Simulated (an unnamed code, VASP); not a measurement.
PbO: VASP beside the unnamed code

Contents of POSCAR:

```
PbO
1.0
    3.9784492919      0.0000000000      0.0000000000
    0.0000000000      3.9784492919      0.0000000000
    0.0000000000      0.0000000000      5.0093266658
Pb O
2 2
Direct
    0.0000000000      0.5000000000      0.2364092148
    0.5000000000      0.0000000000      0.7635907852
    0.5000000000      0.5000000000      0.0000000000
    0.0000000000      0.0000000000      0.0000000000
```

File INCAR.step1:

```
SYSTEM = PbO
  PREC = Accurate
  ENCUT = 520
  ISMEAR = 0
  SIGMA = 0.01
  LREAL = .FALSE.
  LASPH = .TRUE.
  NELM = 60
  NBANDS = 28
  GGA = PE
  ALGO = Normal
  EDIFF = 1E-4
  LWAVE = .TRUE.
  LCHARG = .FALSE.
```

File INCAR.step2:

```
SYSTEM = PbO
  PREC = Accurate
  ENCUT = 520
  EDIFF = 1E-6
  ISMEAR = 0
  SIGMA = 0.01
  LREAL = .FALSE.
  LASPH = .TRUE.
  NELM = 60
  ALGO = Normal
  ISIF = 2
  LWAVE = .FALSE.
  LCHARG = .TRUE.
  METAGGA = R2SCAN
  LMIXTAU = .TRUE.
  LELF = .TRUE.
  LVHAR = .TRUE.
  NBANDS = 28
  ISTART = 1
```

Contents of KPOINTS:

```
Automatic mesh
0
G
  6 6 6
  0 0 0
```

Input for the unnamed code:

```yaml
crystal:
  lattice:
    - [3.9784492919, 0.0, 0.0]
    - [0.0, 3.9784492919, 0.0]
    - [0.0, 0.0, 5.0093266658]
  atoms:
    - { symbol: Pb, position: [0.0, 0.5, 0.2364092148] }
    - { symbol: Pb, position: [0.5, 0.0, 0.7635907852] }
    - { symbol: O, position: [0.5, 0.5, 0.0] }
    - { symbol: O, position: [0.0, 0.0, 0.0] }
kpoints:
  mp_grid: { grid: [6, 6, 6] }
  band_path:
    path:
      - [0.0, 0.0, 0.0]
      - [0.0, 0.5, 0.0]
      - [0.5, 0.5, 0.0]
      - [0.0, 0.0, 0.5]
      - [0.0, 0.5, 0.5]
      - [0.5, 0.5, 0.5]
      - [-0.072917, -0.072917, 0.0]
    npoints: 1
hamiltonian:
  xc: r2scan
scf:
  occupations: { method: fixed }
  n_extra_bands: 5
output:
  forces: true
  stress: true
  eigenvalues: true
  write_density: true
  write_potential: true
  elf: true
  volumetric_format: npy
```

Alike in both runs: task single point; functional r2SCAN; k mesh 6 × 6 × 6; no spin polarisation.

|  | VASP | unnamed code |
| --- | --- | --- |
| version | VASP 6.6.1 | unnamed code |
| potentials or method | VASP PAW PBE potentials, release 64 (Pb_d, O) | plane waves, PAW |
| plane-wave cutoff (eV) | 520 | 500 |
| occupations | gaussian, width 0.01 eV | fixed |
| valence electrons in the cell | 40 | 40 |

```tsv
	VASP	unnamed code	unnamed code less VASP
gap on the k mesh at the Fermi level (eV)	1.54	1.53	-0.001
pressure (GPa)	1.7	1.2	-0.51
traceless stress, the component that is largest in VASP (GPa)	-0.14	-0.02	+0.115
rms of the force components (eV/Å)	0.039	0.006	-0.0329
```

VASP's potentials were made for PBE, not for r2SCAN. Atom by atom the forces differ by 0.045 eV/Å (rms over components).

Spin-orbit coupling is off throughout.

Time and hardware:

- unnamed code: 4.6 s of wall time on 2 threads of an AMD EPYC 7R13 (Zen 3), started by `dft run input.yaml --threads 2 --pin off --max-ram 20275MiB --backend cpu --events-out ev --progress --plain --runs-dir out`.

Each time is that of a single run on a shared host, so it is rough. A time includes anything else that the run computed. The unnamed code was a development build. These times show the scale of the cost.
